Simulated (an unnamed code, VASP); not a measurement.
**FeSi2: VASP beside the unnamed code**

```xyz
6
Lattice="2.6900 0.0000 0.0000 0.0000 5.3800 0.0000 0.0000 0.0000 5.0800" Properties=species:S:1:pos:R:3 pbc="T T T"
Fe    0.0000    0.0000    0.0000
Fe    0.0000    2.6900    0.0000
Si    1.3450    1.3450    1.3716
Si    1.3450    4.0350    1.3716
Si    1.3450    1.3450    3.7084
Si    1.3450    4.0350    3.7084
```

Alike in both runs: task single point; functional PBEsol; k mesh 10 × 5 × 5; occupations fermi-dirac, width 0.1 eV; collinear spin.

```csv
,VASP,unnamed code
version,VASP 6.6.1,unnamed code
potentials or method,"VASP PAW PBE potentials, release 64 (Fe, Si)","PAW, plane waves, scalar-relativistic"
plane-wave cutoff (eV),600,420
valence electrons in the cell,32,48
```

```tsv
	VASP	unnamed code	unnamed code less VASP
pressure (GPa)	0.1	-0.3	-0.40
traceless stress, the component that is largest in VASP (GPa)	1.77	1.72	-0.047
rms of the force components (eV/Å)	0.111	0.101	-0.0092
```

VASP's potentials were made for PBE, not for PBEsol. Atom by atom the forces differ by 0.009 eV/Å (rms over components). VASP's potentials hold 32 valence electrons a cell and the unnamed code's 48, so a difference there can come from the potentials and not from the codes. The unnamed code's warnings: no starting moments, stability check not made.
